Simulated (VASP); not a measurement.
Set up this calculation in VASP 6.6.1, as the native input.

| Property | Result |
| --- | --- |
| Task | electric field gradients |
| Functional | LDA |
| Potentials or basis | VASP PAW LDA potentials, release 64 (Zr_sv, As, Ru_pv) |
| Cutoff | 400 eV |
| k mesh | 6 × 6 × 10 |
| Occupations | fermi-dirac, width 0.15 eV |
| Spin | no spin polarisation |
| Dipole correction | no |
| Further INCAR settings | ALGO = Normal; EDIFF = 1e-08; NBANDS = 56 |

The structure of ZrAsRu lies in POSCAR:

```
ZrAsRu
1.0
    6.5158958004      0.0000000000      0.0000000000
   -3.2579479002      5.6429312916      0.0000000000
    0.0000000000      0.0000000000      3.8602399929
Zr As Ru
3 3 3
Direct
    0.4171475009      0.4171475009      0.5000000000
    0.5828524991      0.0000000000      0.5000000000
    0.0000000000      0.5828524991      0.5000000000
    0.0000000000      0.0000000000      0.5000000000
    0.6666666667      0.3333333333      0.0000000000
    0.3333333333      0.6666666667      0.0000000000
    0.0000000000      0.2437041868      0.0000000000
    0.2437041868      0.0000000000      0.0000000000
    0.7562958132      0.7562958132      0.0000000000
```

These files were run (other wordings do the same):

INCAR

```
PREC = Accurate
ENCUT = 400
EDIFF = 1E-8
ISMEAR = -1
SIGMA = 0.15
LREAL = F
LASPH = T
NELM = 120
ALGO = Normal
ISIF = 2
LWAVE = F
LCHARG = F
GGA = CA
LEFG = T
NBANDS = 56
GGA_COMPAT = F
```

KPOINTS

```
Automatic mesh
0
Gamma
  6 6 10
```

Potentials or basis: VASP PAW LDA potentials, release 64 (Zr_sv, As, Ru_pv).

The run is started by

```console
$ cat potpaw_LDA.64/Zr_sv/POTCAR potpaw_LDA.64/As/POTCAR potpaw_LDA.64/Ru_pv/POTCAR > POTCAR
$ mpirun -np 1 vasp_std > vasp.out
```

It gave:

```yaml
Pressure: 0.5 GPa
Largest_force: 0.008 eV/Å
Band_gap_on_the_k_mesh: zero (an odd number of electrons rules out a gap without spin polarisation)
Largest_electric_field_gradient_by_atom: Zr -48.7; As -33.5, -33.4 (each value once); Ru +12.0 V/Å²
```

Caveat: without QUAD_EFG the Cq values of the log hold for a quadrupole moment of 1 mb, not for the nuclei.

Wall time 5.4 min on 1 thread of Oxide Virtual Turin-like Processor, on a shared host, peak memory 0.29 GiB.
